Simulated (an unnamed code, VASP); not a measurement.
## SiC in VASP and in the unnamed code

```xyz
16
Lattice="3.1095 0.0000 0.0000 -1.5547 2.6929 0.0000 0.0000 0.0000 20.3455" Properties=species:S:1:pos:R:3 pbc="T T T"
Si    0.0000    1.7953    5.0885
Si    1.5547    0.8976   15.2613
Si    0.0000    1.7953   12.7160
Si    1.5547    0.8976    2.5432
Si    0.0000    0.0000    0.0020
Si    0.0000    0.0000   10.1747
Si    0.0000    1.7953   17.8059
Si    1.5547    0.8976    7.6331
C     0.0000    1.7953   19.7130
C     1.5547    0.8976    9.5402
C     0.0000    0.0000    1.9098
C     0.0000    0.0000   12.0825
C     0.0000    1.7953    7.0013
C     1.5547    0.8976   17.1740
C     0.0000    1.7953   14.6227
C     1.5547    0.8976    4.4499
```

Change from the starting cell: volume scaled by 1.03.

Alike in both runs: task electric field gradients; functional PBE; k mesh 10 × 10 × 2; occupations fermi-dirac, width 0.02 eV; no spin polarisation.

|  | VASP | unnamed code |
| --- | --- | --- |
| version | VASP 6.6.1 | unnamed code |
| potentials or method | VASP PAW PBE potentials, release 64 (Si, C) | plane-wave PAW, scalar-relativistic |
| plane-wave cutoff (eV) | 520 | 420 |
| valence electrons in the cell | 64 | 64 |

|  | VASP | unnamed code | unnamed code less VASP |
| --- | --- | --- | --- |
| gap on the k mesh at the Fermi level (eV) | 1.78 | 1.78 | +0.002 |
| pressure (GPa) | -3.0 | -2.9 | +0.11 |
| traceless stress, the component that is largest in VASP (GPa) | -0.10 | -0.15 | -0.056 |
| rms of the force components (eV/Å) | 0.002 | 0.003 | +0.0007 |
| size of Vzz on the site where it differs most (V/Å²) | 0.7 | 0.9 | +0.16 |

Atom by atom the forces differ by 0.002 eV/Å (rms over components). The functional is the same, so the differences come from potentials, cutoffs and numerics.

Cost of the runs:

|  | VASP | unnamed code |
| --- | --- | --- |
| wall time | not given | 46 s |
| run on | 1 core | 1 thread |
| processor | Intel Xeon 8259CL | Arm Neoverse N1 |
| launch command | `mpirun -np 1 vasp_std > vasp.out` | `dft run input.yaml --threads 1 --pin off --max-ram 2560MiB --backend cpu --events-out ev --progress --plain --runs-dir out` |

Each time is that of a single run on a shared host, so it is rough. A run may also have computed things that aren't shown. The unnamed code was a development build. These times show the scale of the cost.
